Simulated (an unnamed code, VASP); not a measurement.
# Two plane-wave programs on C

INCAR

```
SYSTEM = C
PREC = Accurate
ENCUT = 520
EDIFF = 1E-6
ISMEAR = 0
SIGMA = 0.05
LREAL = .FALSE.
LASPH = .TRUE.
NELM = 60
ALGO = Normal
ISIF = 2
LWAVE = .FALSE.
LCHARG = .FALSE.
GGA = PS
IVDW = 12
NBANDS = 11
```

File KPOINTS:

```
Automatic mesh
0
G
  15 15 15
  0 0 0
```

The input POSCAR:

```
C
1.0
    1.2290461105      0.7095901028      3.2829684898
   -1.2290461105      0.7095901028      3.2829684898
    0.0000000000     -1.4191802055      3.2829684898
C
2
Direct
    0.1777082740      0.1777082740      0.1636156310
    0.8222917260      0.8222917260      0.8363843690
```

Input for the unnamed code:

```yaml
crystal:
  lattice:
    - [1.2290461105, 0.7095901028, 3.2829684898]
    - [-1.2290461105, 0.7095901028, 3.2829684898]
    - [0.0, -1.4191802055, 3.2829684898]
  atoms:
    - { symbol: C, position: [0.177708274, 0.177708274, 0.163615631] }
    - { symbol: C, position: [0.822291726, 0.822291726, 0.836384369] }
basis:
  ecutwfc: 520.0
kpoints:
  mp_grid: { grid: [15, 15, 15] }
hamiltonian:
  xc: pbesol
  pseudopotentials: { kind: paw, paw: { folder: soft_1 } }
  dispersion: d3bj
scf:
  occupations: { method: gaussian, width: 0.05 }
output:
  forces: true
  stress: true
  eigenvalues: true
```

Change from the starting cell: mode 4 frozen in at +0.063 Å and mode 6 at +0.020 Å (largest displacements).

Alike in both runs: task single point; functional PBEsol; dispersion D3(BJ); k mesh 15 × 15 × 15; occupations gaussian, width 0.05 eV; no spin polarisation.

```csv
,VASP,unnamed code
version,VASP 6.6.1,unnamed code
potentials or method,"VASP PAW PBE potentials, release 64 (C)","scalar-relativistic, plane waves, PAW"
plane-wave cutoff (eV),520,520
valence electrons in the cell,8,8
```

The unnamed code gave:

| Property | Result |
| --- | --- |
| gap on the k mesh at the Fermi level (eV) | 0.17 |
| least direct gap on the mesh (eV) | 0.17 |
| pressure (GPa) | -0.3 |
| traceless stress, the component that is largest in VASP (GPa) | 5.10 |
| rms of the force components (eV/Å) | 1.679 |

Problem. Which values does VASP return?

Solution. gap on the k mesh at the Fermi level (eV): 0.17; least direct gap on the mesh (eV): 0.17; pressure (GPa): 0.5; traceless stress, the component that is largest in VASP (GPa): 5.62; rms of the force components (eV/Å): 1.677.

VASP's potentials were made for PBE, not for PBEsol, and the unnamed code warns of the same on its side. Atom by atom the forces differ by 0.008 eV/Å (rms over components).

Time and hardware:

|  | unnamed code | VASP |
| --- | --- | --- |
| wall time | 9.7 s | not given |
| run on | 1 thread | 1 core |
| processor | AMD EPYC 7R43 (Zen 3) | Intel Xeon 6975P-C (Granite Rapids) |
| launch command | `dft run input.yaml --threads 1 --pin off --max-ram 2048MiB --backend cpu --events-out ev --progress --plain --runs-dir out` | `mpirun -np 1 vasp_std > vasp.out` |

Each time is that of a single run on a host shared with other jobs, which can slow it. A time includes anything else that the run computed. The unnamed code was a development build. These times show the scale of the cost.
